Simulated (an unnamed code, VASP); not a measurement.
Two plane-wave programs on SnCl3

```
CELL_PARAMETERS angstrom
4.97149 0.00000 0.00000
0.00000 4.97149 0.00000
0.00000 0.00000 4.97149
ATOMIC_POSITIONS crystal
Sn 0.50000 0.50000 0.50000
Cl 0.00000 0.50000 0.50000
Cl 0.50000 0.00000 0.50000
Cl 0.50000 0.50000 0.00000
```

Alike in both runs: task relaxation of cell and atoms; functional PBE; k mesh 4 × 4 × 4; occupations gaussian, width 0.1 eV; no spin polarisation.

|  | VASP | unnamed code |
| --- | --- | --- |
| version | VASP 6.6.1 | unnamed code |
| potentials or method | VASP PAW PBE potentials, release 64 (Sn_d, Cl), cutoff 600 eV | scalar-relativistic, plane waves, PAW |
| valence electrons in the cell | 35 | 35 |

```csv
,VASP,unnamed code,unnamed code less VASP
"gap on the k mesh at the Fermi level, each at its own relaxed structure (eV)",none,none,-
relaxed volume (Å³/atom),35.39,35.43,+0.048
relaxed length of the cell vector where the two differ most in proportion (Å),5.211,5.214,+0.0024
```

A gap of «none» marks a metal or a gap that the smearing closes.

Noted on VASP's run: the volume moved by over 15 %.

Cost of the runs:

- unnamed code: 3.7 s of wall time on 1 thread of an Intel Xeon 6975P-C (Granite Rapids), started by `dft run input.yaml --threads 1 --pin off --max-ram 2560MiB --backend cpu --events-out ev --progress --plain --runs-dir out`.

Each time is that of a single run on a shared host, so it is rough. The unnamed code's time covers its whole relaxation, of 3 steps. The unnamed code was a development build.
